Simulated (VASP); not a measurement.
# Ge (Fd-3m) in VASP: further runs

Ge is run at these levels: PBE, RPBE; tasks: single point.

All numbers are computed with VASP 6.6.1; they aren't measurements. Logs are shortened: lines on timing, memory, paths and dates and some standing lists are left out, and cuts for length are marked.

**Measured values to compare with.**

“Temperature-dependent photoluminescence in Ge: experiment and theory”, 2020, arxiv:2003.00143 reports, for a bulk crystal of Ge at 0 K: band gap 0.744 eV (indirect).

The results are compared with them further down.

### 1 The cell of the first run

It takes space group Fd-3m (No. 227, cubic). The conventional cell has a = 5.658 Å, b = 5.658 Å, c = 5.658 Å, α = 90.00°, β = 90.00°, γ = 90.00°. Ge (site symmetry -43m) has 4 Ge at 2.45 Å within 3.2 Å.

### 2 Single point, PBE

INCAR reads:

```
SYSTEM = Ge
PREC = Accurate ; ENCUT = 520
EDIFF = 1E-6 ; ISMEAR = -1
SIGMA = 0.04 ; LREAL = .FALSE.
LASPH = .TRUE. ; NELM = 80
ALGO = Normal ; ISIF = 2
LWAVE = .FALSE. ; LCHARG = .FALSE.
GGA = PE ; NBANDS = 21
```

KPOINTS reads:

```
Automatic mesh
0
G
  4 4 4
  0 0 0
```

POSCAR reads:

```
Ge
1.0
    0.0000000000      2.8289100000      2.8289100000
    2.8289100000      0.0000000000      2.8289100000
    2.8289100000      2.8289100000      0.0000000000
Ge
2
Direct
    0.7500000000      0.7500000000      0.7500000000
    0.5000000000      0.5000000000      0.5000000000
```

Potentials or basis: VASP PAW PBE potentials, release 64 (Ge_d).

Run with:

```bash
cat potpaw_PBE.64/Ge_d/POTCAR > POTCAR
mpirun -np 1 vasp_std > vasp.out
```

OUTCAR:

```text
SYSTEM = Ge
   PREC = Accurate
   ENCUT = 520
   EDIFF = 1E-6
   ISMEAR = -1
   LREAL = .FALSE.
   LASPH = .TRUE.
   NELM = 80
   ISIF = 2
   GGA = PE

 ion  position               nearest neighbor table
   1  0.750  0.750  0.750-   2 2.45   2 2.45   2 2.45   2 2.45
   2  0.500  0.500  0.500-   1 2.45   1 2.45   1 2.45   1 2.45

  LATTYP: Found a face centered cubic cell.
 ALAT       =     5.6578200000

  Lattice vectors:

 A1 = (   0.0000000000,   2.8289100000,   2.8289100000)
 A2 = (   2.8289100000,   0.0000000000,   2.8289100000)
 A3 = (   2.8289100000,   2.8289100000,   0.0000000000)

Analysis of symmetry for initial positions (statically):
=====================================================================
 Subroutine PRICEL returns:
 Original cell was already a primitive cell.

 Routine SETGRP: Setting up the symmetry group for a
 face centered cubic supercell.

 Subroutine GETGRP returns: Found 48 space group operations
 (whereof 24 operations were pure point group operations)
 out of a pool of 48 trial point group operations.

The static configuration has the point symmetry T_d .
 The point group associated with its full space group is O_h .

Analysis of symmetry for dynamics (positions and initial velocities):
=====================================================================
 Subroutine PRICEL returns:
 Original cell was already a primitive cell.

 Routine SETGRP: Setting up the symmetry group for a
 face centered cubic supercell.

 Subroutine GETGRP returns: Found 48 space group operations
 (whereof 24 operations were pure point group operations)
 out of a pool of 48 trial point group operations.

The dynamic configuration has the point symmetry T_d .
 The point group associated with its full space group is O_h .

 Subroutine INISYM returns: Found 48 space group operations
 (whereof 24 operations are pure point group operations),
 and found     1 'primitive' translations

----------------------------------------------------------------------------------------

                                     Primitive cell

  volume of cell :      45.2780

  direct lattice vectors                    reciprocal lattice vectors
     0.000000000  2.828910000  2.828910000    -0.176746521  0.176746521  0.176746521
     2.828910000  0.000000000  2.828910000     0.176746521 -0.176746521  0.176746521
[... 61 lines left out ...]
   ICHARG =      2    charge: 1-file 2-atom 10-const
   ISPIN  =      1    spin polarized calculation?
   LNONCOLLINEAR =      F non collinear calculations
   LSORBIT =      F    spin-orbit coupling
   LASPH  =      T    aspherical Exc in radial PAW
   ENCUT  =  520.0 eV  38.22 Ry    6.18 a.u.   7.44  7.44  7.44*2*pi/ulx,y,z
   NELM   =     80;   NELMIN=  2; NELMDL= -5     # of ELM steps
   EDIFF  = 0.1E-05   stopping-criterion for ELM
   LREAL  =      F    real-space projection
   EDIFFG = 0.1E-04   stopping-criterion for IOM
   NSW    =      0    number of steps for IOM
   IBRION =     -1    ionic relax: 0-MD 1-quasi-New 2-CG
   NFREE  =      0    steps in history (QN), initial steepest desc. (CG)
   ISIF   =      2    stress and relaxation
   ISYM   =      2    0-nonsym 1-usesym 2-fastsym
   POTIM  = 0.5000    time-step for ionic-motion
   TEBEG  =    0.0;   TEEND  =   0.0 temperature during run
   PSTRESS=    0.0 pullay stress
   NELECT =      28.0000    total number of electrons
   NUPDOWN=      -1.0000    fix difference up-down
   EMIN   =  10.00;   EMAX   =-10.00  energy-range for DOS
   EFERMI =   0.00;   METHOD = LEGACY
   ISMEAR =    -1;   SIGMA  =   0.04  broadening in eV -4-tet -1-fermi 0-gaus
   EFERMI_NEDOS =   21; number of points for ismear=-14 and -15
   IALGO  =     38    algorithm
   IMIX   =      4    mixing-type and parameters
     AMIX     =   0.40;   BMIX     =  1.00
     AMIX_MAG =   1.60;   BMIX_MAG =  1.00
  volume/ion in A,a.u.               =      22.64       152.78
  Fermi-wavevector in a.u.,A,eV,Ry     =   1.394756  2.635708 26.468033  1.945346
  Thomas-Fermi vector in A             =   2.518275
   LORBIT       =      0    0 simple, 1 ext, 2 COOP (PROOUT), +10 PAW based schemes
   GGA     = PE    functional components
   LHFCALC =     F    Hartree Fock is set to
   AEXX    =    0.0000 exact exchange contribution
   IVDW    =     0    specifies the selected vdW correction
   LEPSILON=     F    determine dielectric tensor
   LRPA    =     F    only Hartree local field effects (RPA)
 non-spin polarized calculation
  energy-cutoff  :      520.00
  volume of cell :       45.28
 maximum number of plane-waves:      1243
 NGX is ok and might be reduce to    30
   NGX = 15   NGY = 15   NGZ = 15

 number of electron      28.0000022 magnetization

 Free energy of the ion-electron system (eV)
  ---------------------------------------------------
  ext. energy  EPLUGINS =         0.00000000
  ---------------------------------------------------
  free energy    TOTEN  =        -8.75088302 eV

  energy without entropy =       -8.74725333  energy(sigma->0) =       -8.74906818

 E-fermi :   5.0851     XC(G=0):  -9.8897

 val. band max:        5.0770240231   @ k =   0.0000   0.0000   0.0000
 cond. band min:       5.2183864379   @ k =   0.5000   0.0000   0.0000
 fundamental gap:      0.1413624148
 Fermi energy:         5.0850975256

 k-point     1 :       0.0000    0.0000    0.0000
  band No.  band energies     occupation
      1     -19.7606      2.00000
      2     -19.7606      2.00000
      3     -19.7606      2.00000
      4     -19.7252      2.00000
      5     -19.7252      2.00000
      6     -19.5141      2.00000
[... 181 lines left out ...]
     20      16.0769      0.00000
     21      18.0152      0.00000

------------------------ aborting loop because EDIFF is reached ----------------------------------------

  FORCE on cell =-STRESS in cart. coord.  units (eV):
  Direction    XX          YY          ZZ          XY          YZ          ZX
  --------------------------------------------------------------------------------------
  -------------------------------------------------------------------------------------
  Total        1.1770406      1.1770406      1.1770406      0.0000000     -0.0000000      0.0000000
  in kB       41.6499640     41.6499640     41.6499640      0.0000000     -0.0000000      0.0000000
  external PRESSURE =      41.6499640 kB  Pullay stress =       0.0000000 kB

 VOLUME and BASIS-vectors are now :
 -----------------------------------------------------------------------------
  energy-cutoff  :      520.00
  volume of cell :       45.28
      direct lattice vectors                 reciprocal lattice vectors
     0.000000000  2.828910000  2.828910000    -0.176746521  0.176746521  0.176746521
     2.828910000  0.000000000  2.828910000     0.176746521 -0.176746521  0.176746521
     2.828910000  2.828910000  0.000000000     0.176746521  0.176746521 -0.176746521

 POSITION                                       TOTAL-FORCE (eV/Angst)
 -----------------------------------------------------------------------------------
      4.24336      4.24336      4.24336         0.000000      0.000000     -0.000000
      2.82891      2.82891      2.82891         0.000000     -0.000000      0.000000
 -----------------------------------------------------------------------------------
    total drift:                                0.000000     -0.000000     -0.000000

  FREE ENERGIE OF THE ION-ELECTRON SYSTEM (eV)
  ---------------------------------------------------
  free  energy   TOTEN  =        -8.7508830240 eV

  energy  without entropy=       -8.7472533328  energy(sigma->0) =       -8.74906818
```

Wall time 11 s (1 thread of Intel Xeon Platinum 8488C (Sapphire Rapids), shared host); peak memory 0.15 GiB.

Results:

| Quantity | Value |
| --- | --- |
| Free energy | -8.7509 eV |
| Pressure | 4.2 GPa |

Caveat: the k points lie up to 0.48 Å⁻¹ apart.

### 3 Single point, PBE, collinear spin, antiferromagnetic start

This run uses another cell than the first one, of 23.91 Å³/atom, 1.056 times its volume.

INCAR reads:

```
PREC = Accurate
ENCUT = 520
EDIFF = 1E-6
ISMEAR = -1
SIGMA = 0.025
LREAL = F
LASPH = T
NELM = 150
ALGO = Normal
ISIF = 2
LWAVE = F
LCHARG = F
ISPIN = 2
MAGMOM = 0.5 -0.5
LORBIT = 11
GGA = PE
NBANDS = 25
```

KPOINTS reads:

```
Automatic mesh
0
Gamma
  8 8 8
```

POSCAR reads:

```
Ge
1.0
    0.0000000000      2.8808244488      2.8808244488
    2.8808244488      0.0000000000      2.8808244488
    2.8808244488      2.8808244488      0.0000000000
Ge
2
Direct
    0.7500000000      0.7500000000      0.7500000000
    0.5000000000      0.5000000000      0.5000000000
```

Potentials or basis: VASP PAW PBE potentials, release 64 (Ge_d).

Run with:

```bash
cat potpaw_PBE.64/Ge_d/POTCAR > POTCAR
mpirun -np 1 vasp_std > vasp.out
```

Wall time 78 s (1 thread of Intel Xeon Platinum 8488C (Sapphire Rapids), shared host); peak memory 0.21 GiB.

The run converged. Its results:

```
Free energy                                           : -9.0262 eV
Pressure                                              : 0.0 GPa
Band gap on the k mesh                                : zero (filled and empty bands touch)
Net moment                                            : 0.00 μB per cell
Valence electrons inside the program's atomic spheres : Ge 12.36
```

Levels at points of the mesh, in eV from the Fermi level:
Spin up:
```csv
k point,band 10,band 11,band 12,band 13,band 14,band 15,band 16,band 17,band 18,band 19
"(0.00, 0.00, 0.00)",-24.51,-12.36,-0.44,0.01,0.01,0.01,2.54,2.54,2.54,6.31
"(0.50, 0.00, 0.00)",-24.49,-10.40,-7.35,-1.31,-1.31,0.03,3.73,3.73,7.11,10.24
"(0.50, 0.50, 0.00)",-24.47,-8.68,-8.68,-2.88,-2.88,0.83,0.83,9.08,9.08,11.09
```
Spin down:
| k point | band 10 | band 11 | band 12 | band 13 | band 14 | band 15 | band 16 | band 17 | band 18 | band 19 |
| --- | --- | --- | --- | --- | --- | --- | --- | --- | --- | --- |
| (0.00, 0.00, 0.00) | -24.51 | -12.36 | -0.44 | 0.01 | 0.01 | 0.01 | 2.54 | 2.54 | 2.54 | 6.31 |
| (0.50, 0.00, 0.00) | -24.49 | -10.40 | -7.35 | -1.31 | -1.31 | 0.03 | 3.73 | 3.73 | 7.11 | 10.24 |
| (0.50, 0.50, 0.00) | -24.47 | -8.68 | -8.68 | -2.88 | -2.88 | 0.83 | 0.83 | 9.08 | 9.08 | 11.09 |

(Part 1 of 2 ends here.)
